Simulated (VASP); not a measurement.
A run of VASP 6.6.1:

File INCAR:

```
SYSTEM = Zr3W4Se
PREC = Accurate ; ENCUT = 520
EDIFF = 1E-7 ; ISMEAR = 0
SIGMA = 0.2 ; LREAL = .FALSE.
LASPH = .TRUE. ; NELM = 60
ALGO = Normal ; ISIF = 2
LWAVE = .FALSE. ; LCHARG = .TRUE.
GGA = PE ; LELF = .TRUE.
LVHAR = .TRUE. ; NBANDS = 59
```

The input KPOINTS:

```
Automatic mesh
0
G
  5 5 2
  0 0 0
```

File POSCAR:

```
Zr3W4Se
1.0
    3.2473914788      0.0000000000      0.0000000000
    0.0000000000      3.2473914788      0.0000000000
    0.0000000000      0.0000000000     14.0788009516
Zr W Se
3 4 1
Direct
    0.0000000000      0.0000000000      0.5000000000
    0.5000000000      0.5000000000      0.8652481402
    0.5000000000      0.5000000000      0.1347518598
    0.0000000000      0.0000000000      0.2690216821
    0.5000000000      0.5000000000      0.3709263860
    0.5000000000      0.5000000000      0.6290736140
    0.0000000000      0.0000000000      0.7309783179
    0.0000000000      0.0000000000      0.0000000000
```

Potentials or basis: VASP PAW PBE potentials, release 64 (Zr_sv, W_sv, Se).

Launch:

```sh
$ cat potpaw_PBE.64/Zr_sv/POTCAR potpaw_PBE.64/W_sv/POTCAR potpaw_PBE.64/Se/POTCAR > POTCAR
$ mpirun -np 1 vasp_std > vasp.out
```

Hardware: 1 thread of Intel(R) Xeon(R) 6975P-C (Granite Rapids), on a shared host.

Problem. Estimate the wall time of this run.

Solution. Wall time 80 s on 1 thread of Intel(R) Xeon(R) 6975P-C (Granite Rapids), on a shared host, peak memory 0.29 GiB. Counts: scf iterations 22, k points 12.
